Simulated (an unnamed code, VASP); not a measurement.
## SnSe2: VASP beside the unnamed code

POSCAR

```
SnSe2
1.0
    3.8177983161      0.0000000000      0.0000000000
   -1.9088991580      3.3063103282      0.0000000000
    0.0000000000      0.0000000000      6.1503273107
Sn Se
1 2
Direct
    0.0000000000      0.0000000000      0.0000000000
    0.6666666667      0.3333333333      0.7420245223
    0.3333333333      0.6666666667      0.2579754777
```

Contents of INCAR.step1:

```
PREC     = Accurate       # precision mode
ENCUT    = 550            # plane-wave cutoff, eV
ISMEAR   = 0              # smearing method
SIGMA    = 0.02           # smearing width, eV
LREAL    = F              # projectors in reciprocal space
LASPH    = T              # aspherical terms in the spheres
NELM     = 120            # most SCF steps
NBANDS   = 20             # bands
GGA      = PE             # functional
ALGO     = Normal         # electronic algorithm
EDIFF    = 1E-5           # SCF threshold, eV
LWAVE    = T              # write WAVECAR
LCHARG   = F              # write CHGCAR
GGA_COMPAT= F
```

Contents of INCAR.step2:

```
PREC     = Accurate       # precision mode
ENCUT    = 550            # plane-wave cutoff, eV
EDIFF    = 1E-6           # SCF threshold, eV
ISMEAR   = 0              # smearing method
SIGMA    = 0.02           # smearing width, eV
LREAL    = F              # projectors in reciprocal space
LASPH    = T              # aspherical terms in the spheres
NELM     = 120            # most SCF steps
ALGO     = Normal         # electronic algorithm
ISIF     = 2              # what is computed and relaxed
LWAVE    = F              # write WAVECAR
LCHARG   = F              # write CHGCAR
METAGGA  = R2SCAN         # meta-GGA
LMIXTAU  = T            
NBANDS   = 20             # bands
ISTART   = 1            
GGA_COMPAT= F
```

Contents of KPOINTS:

```
Automatic mesh
0
Gamma
  9 9 4
```

Input for the unnamed code:

```yaml
crystal:
  lattice:
    - [3.8177983161, 0.0, 0.0]
    - [-1.908899158, 3.3063103282, 0.0]
    - [0.0, 0.0, 6.1503273107]
  atoms:
    - { symbol: Sn, position: [0.0, 0.0, 0.0] }
    - { symbol: Se, position: [0.6666666667, 0.3333333333, 0.7420245223] }
    - { symbol: Se, position: [0.3333333333, 0.6666666667, 0.2579754777] }
basis:
  ecutwfc: 500
kpoints:
  mp_grid: { grid: [9, 9, 4] }
hamiltonian:
  xc: r2scan
  pseudopotentials: { kind: paw, paw: { folder: soft_1 } }
scf:
  occupations: { method: gaussian, width: 0.02 }
output:
  forces: true
  stress: true
  eigenvalues: true
```

Alike in both runs: task single point; functional r2SCAN; k mesh 9 × 9 × 4; occupations gaussian, width 0.02 eV; no spin polarisation.

```csv
,VASP,unnamed code
version,VASP 6.6.1,unnamed code
potentials or method,"VASP PAW PBE potentials, release 64 (Sn_d, Se)","scalar-relativistic, plane waves, PAW"
plane-wave cutoff (eV),550,500
valence electrons in the cell,26,46
```

```csv
,VASP,unnamed code,unnamed code less VASP
gap on the k mesh at the Fermi level (eV),0.95,0.95,+0.003
least direct gap on the mesh (eV),1.47,1.47,0.000
pressure (GPa),1.1,1.0,-0.07
"traceless stress, the component that is largest in VASP (GPa)",-0.32,-0.32,+0.001
rms of the force components (eV/Å),0.062,0.069,+0.0075
```

VASP's potentials were made for PBE, not for r2SCAN. Atom by atom the forces differ by 0.007 eV/Å (rms over components). VASP's potentials hold 26 valence electrons a cell and the unnamed code's 46, so a difference there can come from the potentials and not from the codes.

Time and hardware:

|  | VASP | unnamed code |
| --- | --- | --- |
| wall time | not given | 7.1 s |
| run on | 1 core | 2 threads |
| processor | Intel Xeon 8259CL | Intel Xeon Platinum 8259CL (Skylake/Cascade Lake) |
| launch command | `mpirun -np 1 vasp_std > vasp.out` | `dft run input.yaml --threads 2 --pin off --max-ram 5120MiB --backend cpu --events-out ev --progress --plain --runs-dir out` |

Each time is that of a single run on a host shared with other jobs, which can slow it. A run may also have computed things that aren't shown. The unnamed code was a development build.
